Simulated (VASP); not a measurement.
# MoPd4S2 (an interface model) in VASP: single point with PBEsol+D4

Aim: the single point of MoPd4S2 (an interface model) with PBEsol+D4.

Everything below comes from runs of VASP 6.6.1. Logs are shortened: lines on timing, memory, paths and dates and some standing lists are left out, and cuts for length are marked.

**1. The cell of the first run**

The cell holds layers of an interface, 21 atoms: a = 5.454 Å, b = 5.454 Å, c = 24.473 Å, α = 90.00°, β = 90.00°, γ = 120.00°.

**2. Single point, PBEsol+D4**

File INCAR:

```
  ALGO = Normal
  DIPOL = 0.5 0.5 0.481
  EDIFF = 1E-6
  ENCUT = 400
  GGA = PS
  GGA_COMPAT = F
  IDIPOL = 3
  ISIF = 2
  ISMEAR = 1
  IVDW = 13
  LASPH = T
  LCHARG = F
  LDIPOL = T
  LREAL = F
  LWAVE = F
  NBANDS = 115
  NELM = 120
  NELMDL = -8
  PREC = Accurate
  SIGMA = 0.1
```

File KPOINTS:

```
k-points
0
Gamma
  6 6 1
```

File POSCAR:

```
MoPd4S2
1.0
    5.4539117657      0.0000000000      0.0000000000
   -2.7269558829      4.7232261391      0.0000000000
    0.0000000000      0.0000000000     24.4730624606
Pd S Mo
12 6 3
Direct
    0.0000000000      0.0000000000      0.2860287719
    1.0000000000      0.5000000000      0.2860287719
    0.5000000000      0.0000000000      0.2860287719
    0.5000000000      0.5000000000      0.2860287719
    0.3339808741      0.1678784143      0.3772858216
    0.3338975402      0.6660191259      0.3772858216
    0.8333333333      0.1666666667      0.3790995565
    0.8321215857      0.6661024598      0.3772858216
    0.6681845794      0.3344014079      0.4707960578
    0.6655985921      0.8337831715      0.4707960578
    0.1662168285      0.3318154206      0.4707960578
    0.1666666667      0.8333333333      0.4673554713
    0.8333333333      0.1666666667      0.5534238054
    0.5000000000      0.5000000000      0.5528015396
    0.1666666667      0.8333333333      0.5578025097
    0.8333333333      0.1666666667      0.6827892206
    0.5000000000      0.5000000000      0.6825702573
    0.1666666667      0.8333333333      0.6824211031
    0.1662493521      0.4977780533      0.6194216044
    0.8315287012      0.8337506479      0.6194216044
    0.5022219467      0.1684712988      0.6194216044
```

Potentials or basis: VASP PAW PBE potentials, release 64 (Pd, S, Mo_sv).

The run is started by

```bash
> cat potpaw_PBE.64/Pd/POTCAR potpaw_PBE.64/S/POTCAR potpaw_PBE.64/Mo_sv/POTCAR > POTCAR
> mpirun -np 1 vasp_std > vasp.out
```

OUTCAR:

```text
EDIFF = 1E-6
   ENCUT = 400
   GGA = PS
   ISIF = 2
   ISMEAR = 1
   IVDW = 13
   LASPH = T
   LREAL = F
   NELM = 120
   NELMDL = -8
   PREC = Accurate

 ion  position               nearest neighbor table
   1  0.000  0.000  0.286-   4 2.73   4 2.73   3 2.73   3 2.73   2 2.73   2 2.73   8 2.73   5 2.73
                             7 2.77
   2  0.000  0.500  0.286-   3 2.73   3 2.73   4 2.73   4 2.73   1 2.73   1 2.73   6 2.73   8 2.73
                             7 2.77
   3  0.500  0.000  0.286-   2 2.73   2 2.73   1 2.73   1 2.73   4 2.73   4 2.73   5 2.73   6 2.73
                             7 2.77
   4  0.500  0.500  0.286-   1 2.73   1 2.73   2 2.73   2 2.73   3 2.73   3 2.73   8 2.73   5 2.73
                             6 2.73
   5  0.334  0.168  0.377-  12 2.71   8 2.72   6 2.72   7 2.73   7 2.73   4 2.73   3 2.73   1 2.73
                             8 2.74   6 2.74  11 2.77   9 2.78
   6  0.334  0.666  0.377-  12 2.71   8 2.72   5 2.72   7 2.73   7 2.73   4 2.73   2 2.73   3 2.73
                             8 2.74   5 2.74  10 2.77  11 2.78
   7  0.833  0.167  0.379-   5 2.73   6 2.73   8 2.73   8 2.73   6 2.73   5 2.73   9 2.74  11 2.74
                            10 2.74   3 2.77   2 2.77   1 2.77
   8  0.832  0.666  0.377-  12 2.71   5 2.72   6 2.72   7 2.73   7 2.73   4 2.73   1 2.73   2 2.73
                             5 2.74   6 2.74   9 2.77  10 2.78
   9  0.668  0.334  0.471-  14 2.55  13 2.56  12 2.72  11 2.72  10 2.72  11 2.73  10 2.73  12 2.74
                             7 2.74   8 2.77   5 2.78
  10  0.666  0.834  0.471-  14 2.55  13 2.56  12 2.72  11 2.72   9 2.72  11 2.73   9 2.73  12 2.74
                             7 2.74   6 2.77   8 2.78
  11  0.166  0.332  0.471-  14 2.55  13 2.56  12 2.72  10 2.72   9 2.72  10 2.73   9 2.73  12 2.74
                             7 2.74   5 2.77   6 2.78
  12  0.167  0.833  0.467-  15 2.21   6 2.71   8 2.71   5 2.71  10 2.72   9 2.72  11 2.72  11 2.74
                             9 2.74  10 2.74
  13  0.833  0.167  0.553-  21 2.43  19 2.43  20 2.43   9 2.56  11 2.56  10 2.56
  14  0.500  0.500  0.553-  20 2.44  19 2.44  21 2.44  11 2.55  10 2.55   9 2.55
  15  0.167  0.833  0.558-  12 2.21  19 2.37  21 2.37  20 2.37
  16  0.833  0.167  0.683-  21 2.38  19 2.38  20 2.38
  17  0.500  0.500  0.683-  20 2.38  19 2.38  21 2.38
  18  0.167  0.833  0.682-  19 2.39  21 2.39  20 2.39
  19  0.166  0.498  0.619-  15 2.37  17 2.38  16 2.38  18 2.39  13 2.43  14 2.44  21 3.14  20 3.14
                            20 3.14  21 3.14  21 3.17  20 3.17
  20  0.832  0.834  0.619-  15 2.37  17 2.38  16 2.38  18 2.39  13 2.43  14 2.44  19 3.14  21 3.14
                            19 3.14  21 3.14  21 3.17  19 3.17
  21  0.502  0.168  0.619-  15 2.37  17 2.38  16 2.38  18 2.39  13 2.43  14 2.44  19 3.14  20 3.14
                            20 3.14  19 3.14  20 3.17  19 3.17

  LATTYP: Found a hexagonal cell.
 ALAT       =     5.4539117657
 C/A-ratio  =     4.4872494298

  Lattice vectors:

 A1 = (   5.4539117657,   0.0000000000,   0.0000000000)
 A2 = (  -2.7269558829,   4.7232261391,   0.0000000000)
 A3 = (   0.0000000000,   0.0000000000,  24.4730624606)

[... 171 lines left out ...]
  Fermi-wavevector in a.u.,A,eV,Ry     =   1.112803  2.102892 16.848501  1.238330
  Thomas-Fermi vector in A             =   2.249381
   LORBIT       =      0    0 simple, 1 ext, 2 COOP (PROOUT), +10 PAW based schemes
   GGA     = PS    functional components
   LHFCALC =     F    Hartree Fock is set to
   AEXX    =    0.0000 exact exchange contribution
   IVDW    =    13    specifies the selected vdW correction
   LEPSILON=     F    determine dielectric tensor
   LRPA    =     F    only Hartree local field effects (RPA)
 non-spin polarized calculation
 Methfessel and Paxton  Order N= 1 SIGMA  =   0.10
  energy-cutoff  :      400.00
  volume of cell :      630.43
 maximum number of plane-waves:     11496
   NGX = 17   NGY = 17   NGZ = 79

 dipolmoment           0.000000      0.000000      0.010593 electrons x Angstroem

 number of electron     198.0000073 magnetization

 dipolmoment           0.000000      0.000000     -0.056580 electrons x Angstroem

 Free energy of the ion-electron system (eV)
  ---------------------------------------------------
  ext. energy  EPLUGINS =         0.00000000
  ---------------------------------------------------
  free energy    TOTEN  =      -137.99004700 eV

  energy without entropy =     -137.98019034  energy(sigma->0) =     -137.98676144

 E-fermi :   2.3115     XC(G=0):  -6.9229

 val. band max:        2.3073705229   @ k =   0.1667   0.0000   0.0000
 cond. band min:       2.3239969800   @ k =   0.3333  -0.0000   0.0000
 fundamental gap:      0.0166264571
 Fermi energy:         2.3114511514

 k-point     1 :       0.0000    0.0000    0.0000
  band No.  band energies     occupation
      1     -59.3224      2.00000
      2     -59.2725      2.00000
      3     -59.2725      2.00000
      4     -33.6126      2.00000
      5     -33.6062      2.00000
      6     -33.5589      2.00000
[... 901 lines left out ...]
    110       3.9853     -0.00000
    111       4.0034     -0.00000
 [bands above 111 left out]

------------------------ aborting loop because EDIFF is reached ----------------------------------------

 vacuum level on the upper side and lower side of the slab       (xc-potential included)        -0.369         0.036

  DFT-D4 for vdW energy calculation

  Edisp (eV):   -4.97227

  FORCE on cell =-STRESS in cart. coord.  units (eV):
  Direction    XX          YY          ZZ          XY          YZ          ZX
  --------------------------------------------------------------------------------------
  -------------------------------------------------------------------------------------
  Total      -6.71768    -6.71768    -0.79995    -0.00000     0.00000     0.00000
  in kB     -17.07241   -17.07241    -2.03300    -0.00000     0.00000     0.00000
  external pressure =      -12.06 kB  Pullay stress =        0.00 kB

 VOLUME and BASIS-vectors are now :
 -----------------------------------------------------------------------------
  energy-cutoff  :      400.00
  volume of cell :      630.43
      direct lattice vectors                 reciprocal lattice vectors
     5.453911766  0.000000000  0.000000000     0.183354635  0.105859848  0.000000000
    -2.726955883  4.723226139  0.000000000     0.000000000  0.211719696  0.000000000
     0.000000000  0.000000000 24.473062461     0.000000000  0.000000000  0.040861253

 POSITION                                       TOTAL-FORCE (eV/Angst)
 -----------------------------------------------------------------------------------
      0.00000      0.00000      7.00000        -0.061752      0.044725      0.049085
     -1.36348      2.36161      7.00000        -0.007857     -0.075841      0.049085
      2.72696      0.00000      7.00000         0.069609      0.031116      0.049085
      1.36348      2.36161      7.00000         0.000000     -0.000000     -0.090030
      1.36371      0.79293      9.23334         0.001681      0.001799     -0.010664
      0.00484      3.14576      9.23334         0.000718     -0.002355     -0.010664
[... 13 lines left out ...]
      2.26148      3.93799     15.15914         0.009381      0.001290      0.033101
      2.27966      0.79573     15.15914        -0.003573     -0.008770      0.033101
 -----------------------------------------------------------------------------------
    total drift:                                0.000000      0.000000     -0.001444

  FREE ENERGIE OF THE ION-ELECTRON SYSTEM (eV)
  ---------------------------------------------------
  free  energy   TOTEN  =      -142.9623162465 eV

  energy  without entropy=     -142.9524595825  energy(sigma->0) =     -142.95903069

 vacuum level on the upper side and lower side of the slab         7.131         7.548
```

OSZICAR:

```text
N       E                     dE             d eps       ncg     rms          rms(c)
DAV:   1     0.137403440294E+04    0.13740E+04   -0.88501E+04  2016   0.126E+03
DAV:   2    -0.531445904533E+02   -0.14272E+04   -0.13828E+04  2081   0.333E+02
DAV:   3    -0.142060113372E+03   -0.88916E+02   -0.85122E+02  2248   0.749E+01
[... 35 lines left out ...]
DAV:  39    -0.137990029621E+03   -0.38167E-05   -0.83387E-07  1130   0.385E-03    0.108E-02
DAV:  40    -0.137990035634E+03   -0.60126E-05   -0.39385E-07  1063   0.215E-03    0.940E-03
DAV:  41    -0.137990039593E+03   -0.39598E-05   -0.21850E-07  1023   0.166E-03    0.793E-03
DAV:  42    -0.137990044930E+03   -0.53363E-05   -0.42060E-07  1176   0.247E-03    0.443E-03
DAV:  43    -0.137990046454E+03   -0.15246E-05   -0.20537E-07  1007   0.133E-03    0.257E-03
DAV:  44    -0.137990046999E+03   -0.54506E-06   -0.51675E-08   999   0.541E-04
   1 F= -.14296232E+03 E0= -.14295903E+03  d E =-.985666E-02
```

It took 43 min on 1 thread of Oxide Virtual Turin-like, shared host; peak memory 0.65 GiB.

Results:

```
Free energy                : -142.9623 eV
Largest force              : 0.091 eV/Å
Band gap on the k mesh     : zero (bands 99 and 100 overlap by 0.61 eV)
Dispersion energy per atom : -0.237 eV
```

Forces in eV/Å, atoms in the order of the input:
```
Pd  -0.062  0.045  0.049
Pd  -0.008 -0.076  0.049
Pd   0.070  0.031  0.049
Pd   0.000  0.000 -0.090
Pd   0.002  0.002 -0.011
Pd   0.001 -0.002 -0.011
Pd   0.000  0.000  0.001
Pd  -0.002  0.001 -0.011
Pd   0.010 -0.006 -0.029
Pd   0.000  0.012 -0.029
Pd  -0.010 -0.006 -0.029
Pd   0.000  0.000 -0.044
S    0.000  0.000 -0.011
S    0.000  0.000 -0.004
S    0.000  0.000  0.021
S    0.000  0.000 -0.005
S    0.000  0.000  0.001
S    0.000  0.000  0.002
Mo  -0.006  0.007  0.033
Mo   0.009  0.001  0.033
Mo  -0.004 -0.009  0.033
```

Levels at points of the mesh, in eV from the Fermi level:
| k point | band 95 | band 96 | band 97 | band 98 | band 99 | band 100 | band 101 | band 102 | band 103 | band 104 |
| --- | --- | --- | --- | --- | --- | --- | --- | --- | --- | --- |
| (0.00, 0.00, 0.00) | 0.09 | 0.19 | 0.19 | 0.20 | 0.42 | 0.42 | 0.42 | 0.78 | 0.78 | 0.79 |
| (0.50, 0.00, 0.00) | -0.45 | -0.32 | -0.14 | -0.11 | -0.04 | 0.07 | 0.13 | 0.24 | 0.33 | 1.06 |

Caveat: the PAW data sets were made with another functional, which shifts forces and pressure a little.
